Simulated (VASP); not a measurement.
# CsSnI3 (P4/mmm) in VASP: notebook

The runs below take CsSnI3 through single point, with PBE.

All numbers are computed with VASP 6.6.1; they aren't measurements. Logs are shortened: lines on timing, memory, paths and dates and some standing lists are left out, and cuts for length are marked.

### 1 The cell of the first run

It takes space group P4/mmm (No. 123, tetragonal). The conventional cell has a = 6.206 Å, b = 6.206 Å, c = 6.020 Å, α = 90.00°, β = 90.00°, γ = 90.00°. Within 5.7 Å of Cs (site symmetry 4/mmm) lie 12 I at 4.32 to 4.39 Å and 8 Sn at 5.32 Å. Within 4.0 Å of Sn (site symmetry 4/mmm) lie 6 I at 3.01 to 3.10 Å. Within 4.1 Å of I (site symmetry mmm) lie 2 Sn at 3.10 Å. Within 4.0 Å of I (site symmetry 4/mmm) lie 2 Sn at 3.01 Å.

### 2 Single point, PBE (strain +0.000 along x and y, -0.030 along z)

INCAR reads:

```
ALGO = Normal
EDIFF = 1E-7
ENCUT = 520
GGA = PE
ISIF = 2
ISMEAR = 0
LASPH = True
LCHARG = False
LREAL = False
LWAVE = False
NBANDS = 30
NELM = 100
PREC = Accurate
SIGMA = 0.03
```

KPOINTS reads:

```
k-points
0
Gamma
  6 6 6
```

POSCAR reads:

```
CsSnI3
1.0
    6.2057000000      0.0000000000      0.0000000000
    0.0000000000      6.2057000000      0.0000000000
    0.0000000000      0.0000000000      6.0195290000
Cs Sn I
1 1 3
Direct
    0.0000000000      0.0000000000      0.0000000000
    0.5000000000      0.5000000000      0.5000000000
    0.0000000000      0.5000000000      0.5000000000
    0.5000000000      0.0000000000      0.5000000000
    0.5000000000      0.5000000000      0.0000000000
```

Potentials or basis: VASP PAW PBE potentials, release 64 (Cs_sv, Sn_d, I).

Run with:

```console
$ cat potpaw_PBE.64/Cs_sv/POTCAR potpaw_PBE.64/Sn_d/POTCAR potpaw_PBE.64/I/POTCAR > POTCAR
$ mpirun -np 1 vasp_std > vasp.out
```

OUTCAR:

```text
EDIFF = 1E-7
   ENCUT = 520
   GGA = PE
   ISIF = 2
   ISMEAR = 0
   LASPH = True
   LREAL = False
   NELM = 100
   PREC = Accurate

 ion  position               nearest neighbor table
   1  0.000  0.000  0.000-
   2  0.500  0.500  0.500-   5 3.01   5 3.01   3 3.10   4 3.10   4 3.10   3 3.10
   3  0.000  0.500  0.500-   2 3.10   2 3.10
   4  0.500  0.000  0.500-   2 3.10   2 3.10
   5  0.500  0.500  0.000-   2 3.01   2 3.01

  LATTYP: Found a simple tetragonal cell.
 ALAT       =     6.2057000000
 C/A-ratio  =     0.9700000000

  Lattice vectors:

 A1 = (   6.2057000000,   0.0000000000,   0.0000000000)
 A2 = (   0.0000000000,   6.2057000000,   0.0000000000)
 A3 = (   0.0000000000,   0.0000000000,   6.0195290000)

Analysis of symmetry for initial positions (statically):
=====================================================================
 Subroutine PRICEL returns:
 Original cell was already a primitive cell.

 Routine SETGRP: Setting up the symmetry group for a
 simple tetragonal supercell.

 Subroutine GETGRP returns: Found 16 space group operations
 (whereof 16 operations were pure point group operations)
 out of a pool of 16 trial point group operations.

The static configuration has the point symmetry D_4h.

Analysis of symmetry for dynamics (positions and initial velocities):
=====================================================================
 Subroutine PRICEL returns:
 Original cell was already a primitive cell.

 Routine SETGRP: Setting up the symmetry group for a
 simple tetragonal supercell.

 Subroutine GETGRP returns: Found 16 space group operations
 (whereof 16 operations were pure point group operations)
 out of a pool of 16 trial point group operations.

The dynamic configuration has the point symmetry D_4h.

 Subroutine INISYM returns: Found 16 space group operations
 (whereof 16 operations are pure point group operations),
 and found     1 'primitive' translations

----------------------------------------------------------------------------------------

                                     Primitive cell

  volume of cell :     231.8164

  direct lattice vectors                    reciprocal lattice vectors
     6.205700000  0.000000000  0.000000000     0.161142176  0.000000000  0.000000000
     0.000000000  6.205700000  0.000000000     0.000000000  0.161142176  0.000000000
     0.000000000  0.000000000  6.019529000     0.000000000  0.000000000  0.166125954

  length of vectors
     6.205700000  6.205700000  6.019529000     0.161142176  0.161142176  0.166125954

  position of ions in fractional coordinates (direct lattice)
     0.000000000  0.000000000  0.000000000
     0.500000000  0.500000000  0.500000000
     0.000000000  0.500000000  0.500000000
     0.500000000  0.000000000  0.500000000
     0.500000000  0.500000000  0.000000000

  ion indices of the primitive-cell ions
   primitive index   ion index
                 1           1
                 2           2
                 3           3
                 4           4
                 5           5

----------------------------------------------------------------------------------------

 KPOINTS: k-points

Automatic generation of k-mesh.
 Grid dimensions read from file:
 generate k-points for:    6    6    6

 Generating k-lattice:

  Cartesian coordinates                     Fractional coordinates (reciprocal lattice)
     0.026857029  0.000000000  0.000000000     0.166666667  0.000000000  0.000000000
     0.000000000  0.026857029  0.000000000     0.000000000  0.166666667  0.000000000
     0.000000000  0.000000000  0.027687659     0.000000000  0.000000000  0.166666667

  Length of vectors
     0.026857029  0.026857029  0.027687659

  Shift w.r.t. Gamma in fractional coordinates (k-lattice)
     0.000000000  0.000000000  0.000000000

 Subroutine IBZKPT returns following result:
 ===========================================

 Found     40 irreducible k-points:

 Following reciprocal coordinates:
            Coordinates               Weight
  0.000000  0.000000  0.000000      1.000000
  0.166667  0.000000  0.000000      4.000000
  0.333333  0.000000  0.000000      4.000000
  0.500000  0.000000  0.000000      2.000000
  0.166667  0.166667  0.000000      4.000000
  0.333333  0.166667  0.000000      8.000000
[... 16 lines left out ...]
  0.333333  0.000000  0.333333      8.000000
  0.500000  0.000000  0.333333      4.000000
 [... further k-points ...]
   k-points           NKPTS =     40   k-points in BZ     NKDIM =     40   number of bands    NBANDS=     30
   number of dos      NEDOS =    301   number of ions     NIONS =      5
   total plane-waves  NPLWV = 110592
   dimension x,y,z NGX =    48 NGY =   48 NGZ =   48
   dimension x,y,z NGXF=    96 NGYF=   96 NGZF=   96
   ions per type =               1   1   3
   NGX,Y,Z   is equivalent  to a cutoff of  12.86, 12.86, 13.26 a.u.
   NGXF,Y,Z  is equivalent  to a cutoff of  25.72, 25.72, 26.51 a.u.
 SYSTEM =  unknown system
   PREC   = accura    normal or accurate (medium, high low for compatibility)
   ISTART =      0    job   : 0-new  1-cont  2-samecut
   ICHARG =      2    charge: 1-file 2-atom 10-const
   ISPIN  =      1    spin polarized calculation?
   LNONCOLLINEAR =      F non collinear calculations
   LSORBIT =      F    spin-orbit coupling
   LASPH  =      T    aspherical Exc in radial PAW
   ENCUT  =  520.0 eV  38.22 Ry    6.18 a.u.  11.54 11.54 11.19*2*pi/ulx,y,z
   NELM   =    100;   NELMIN=  2; NELMDL= -5     # of ELM steps
   EDIFF  = 0.1E-06   stopping-criterion for ELM
   LREAL  =      F    real-space projection
   EDIFFG = 0.1E-05   stopping-criterion for IOM
   NSW    =      0    number of steps for IOM
   IBRION =     -1    ionic relax: 0-MD 1-quasi-New 2-CG
   NFREE  =      0    steps in history (QN), initial steepest desc. (CG)
   ISIF   =      2    stress and relaxation
   ISYM   =      2    0-nonsym 1-usesym 2-fastsym
   POTIM  = 0.5000    time-step for ionic-motion
   TEBEG  =    0.0;   TEEND  =   0.0 temperature during run
   PSTRESS=    0.0 pullay stress
   NELECT =      44.0000    total number of electrons
   NUPDOWN=      -1.0000    fix difference up-down
   EMIN   =  10.00;   EMAX   =-10.00  energy-range for DOS
   EFERMI =   0.00;   METHOD = LEGACY
   ISMEAR =     0;   SIGMA  =   0.03  broadening in eV -4-tet -1-fermi 0-gaus
   EFERMI_NEDOS =   21; number of points for ismear=-14 and -15
   IALGO  =     38    algorithm
   IMIX   =      4    mixing-type and parameters
     AMIX     =   0.40;   BMIX     =  1.00
     AMIX_MAG =   1.60;   BMIX_MAG =  1.00
  volume/ion in A,a.u.               =      46.36       312.87
  Fermi-wavevector in a.u.,A,eV,Ry     =   0.940830  1.777910 12.043341  0.885161
  Thomas-Fermi vector in A             =   2.068280
   LORBIT       =      0    0 simple, 1 ext, 2 COOP (PROOUT), +10 PAW based schemes
   GGA     = PE    functional components
   LHFCALC =     F    Hartree Fock is set to
   AEXX    =    0.0000 exact exchange contribution
   IVDW    =     0    specifies the selected vdW correction
   LEPSILON=     F    determine dielectric tensor
   LRPA    =     F    only Hartree local field effects (RPA)
 non-spin polarized calculation
 Gauss-broadening in eV      SIGMA  =   0.03
  energy-cutoff  :      520.00
  volume of cell :      231.82
 maximum number of plane-waves:      6294
 NGX is ok and might be reduce to    48

 number of electron      43.9999993 magnetization

 Free energy of the ion-electron system (eV)
  ---------------------------------------------------
  ext. energy  EPLUGINS =         0.00000000
  ---------------------------------------------------
  free energy    TOTEN  =       -13.94934264 eV

  energy without entropy =      -13.94930558  energy(sigma->0) =      -13.94932411

 E-fermi :   3.3640     XC(G=0):  -7.6497

 val. band max:        3.3272503956   @ k =   0.5000   0.5000   0.5000
 cond. band min:       3.4072687521   @ k =   0.5000   0.5000   0.5000
 fundamental gap:      0.0800183565
 Fermi energy:         3.3640250142

 k-point     1 :       0.0000    0.0000    0.0000
  band No.  band energies     occupation
      1     -19.1770      2.00000
      2     -18.9392      2.00000
      3     -18.9378      2.00000
      4     -18.9176      2.00000
      5     -18.9115      2.00000
      6     -18.9115      2.00000
[... 22 lines left out ...]
     29       7.8326      0.00000
     30       7.8326      0.00000

 k-point     2 :       0.1667    0.0000    0.0000
  band No.  band energies     occupation
      1     -19.1769      2.00000
      2     -18.9391      2.00000
      3     -18.9375      2.00000
      4     -18.9176      2.00000
      5     -18.9115      2.00000
      6     -18.9115      2.00000
[... 22 lines left out ...]
     29       6.8554      0.00000
     30       7.7634      0.00000

 k-point     3 :       0.3333    0.0000    0.0000
  band No.  band energies     occupation
      1     -19.1767      2.00000
      2     -18.9390      2.00000
      3     -18.9368      2.00000
      4     -18.9177      2.00000
      5     -18.9116      2.00000
      6     -18.9115      2.00000
[... 22 lines left out ...]
     29       7.4785      0.00000
     30       7.7654      0.00000

 k-point     4 :       0.5000    0.0000    0.0000
  band No.  band energies     occupation
      1     -19.1766      2.00000
      2     -18.9390      2.00000
      3     -18.9364      2.00000
      4     -18.9177      2.00000
      5     -18.9117      2.00000
      6     -18.9115      2.00000
[... 22 lines left out ...]
     29       7.4654      0.00000
     30       8.0017      0.00000

 k-point     5 :       0.1667    0.1667    0.0000
  band No.  band energies     occupation
      1     -19.1768      2.00000
      2     -18.9390      2.00000
      3     -18.9372      2.00000
      4     -18.9177      2.00000
      5     -18.9115      2.00000
      6     -18.9115      2.00000
[... 22 lines left out ...]
     29       6.9076      0.00000
     30       7.2118      0.00000
[... 526 lines left out ...]
     29       7.2920      0.00000
     30       7.8404      0.00000

 k-point    22 :       0.1667    0.0000    0.3333
  band No.  band energies     occupation
      1     -19.1764      2.00000
      2     -18.9376      2.00000
      3     -18.9371      2.00000
      4     -18.9176      2.00000
      5     -18.9118      2.00000
      6     -18.9117      2.00000
[... 22 lines left out ...]
     29       7.3172      0.00000
     30       7.7280      0.00000

 k-point    23 :       0.3333    0.0000    0.3333
  band No.  band energies     occupation
      1     -19.1762      2.00000
      2     -18.9374      2.00000
      3     -18.9364      2.00000
      4     -18.9177      2.00000
      5     -18.9118      2.00000
      6     -18.9117      2.00000
[... 22 lines left out ...]
     29       7.7063      0.00000
     30       7.7925      0.00000

 k-point    24 :       0.5000    0.0000    0.3333
  band No.  band energies     occupation
      1     -19.1761      2.00000
      2     -18.9374      2.00000
      3     -18.9360      2.00000
      4     -18.9177      2.00000
      5     -18.9119      2.00000
      6     -18.9117      2.00000
[... 22 lines left out ...]
     29       7.8569      0.00000
     30       8.1059      0.00000

 [... further k-points ...]

------------------------ aborting loop because EDIFF is reached ----------------------------------------

  FORCE on cell =-STRESS in cart. coord.  units (eV):
  Direction    XX          YY          ZZ          XY          YZ          ZX
  --------------------------------------------------------------------------------------
  -------------------------------------------------------------------------------------
  Total        1.2184711      1.2184711      3.1485826      0.0000000      0.0000000      0.0000000
  in kB        8.4213508      8.4213508     21.7611383      0.0000000      0.0000000      0.0000000
  external PRESSURE =      12.8679467 kB  Pullay stress =       0.0000000 kB

 VOLUME and BASIS-vectors are now :
 -----------------------------------------------------------------------------
  energy-cutoff  :      520.00
  volume of cell :      231.82
      direct lattice vectors                 reciprocal lattice vectors
     6.205700000  0.000000000  0.000000000     0.161142176  0.000000000  0.000000000
     0.000000000  6.205700000  0.000000000     0.000000000  0.161142176  0.000000000
     0.000000000  0.000000000  6.019529000     0.000000000  0.000000000  0.166125954

 POSITION                                       TOTAL-FORCE (eV/Angst)
 -----------------------------------------------------------------------------------
      0.00000      0.00000      0.00000         0.000000      0.000000      0.000000
      3.10285      3.10285      3.00976         0.000000      0.000000      0.000000
      0.00000      3.10285      3.00976         0.000000      0.000000      0.000000
      3.10285      0.00000      3.00976         0.000000      0.000000      0.000000
      3.10285      3.10285      0.00000         0.000000      0.000000      0.000000
 -----------------------------------------------------------------------------------
    total drift:                                0.000000     -0.000000     -0.000000

  FREE ENERGIE OF THE ION-ELECTRON SYSTEM (eV)
  ---------------------------------------------------
  free  energy   TOTEN  =       -13.9493426439 eV

  energy  without entropy=      -13.9493055834  energy(sigma->0) =      -13.94932411
```

Run time: 4.6 min. Hardware: 1 thread of Oxide Virtual Turin-like, shared host; peak memory 0.45 GiB.

What came out:

```yaml
Free_energy: -13.9493 eV
Pressure: 1.3 GPa
Band_gap_on_the_k_mesh: 0.08 eV
```

Caveat: the cell differs from its parent crystal (strain +0.000 along x and y, -0.030 along z); semilocal functionals underestimate gaps, and a narrow one can read as zero; spin-orbit coupling is left out, which moves the levels of the heavy elements.

[end of part 1 of 2]
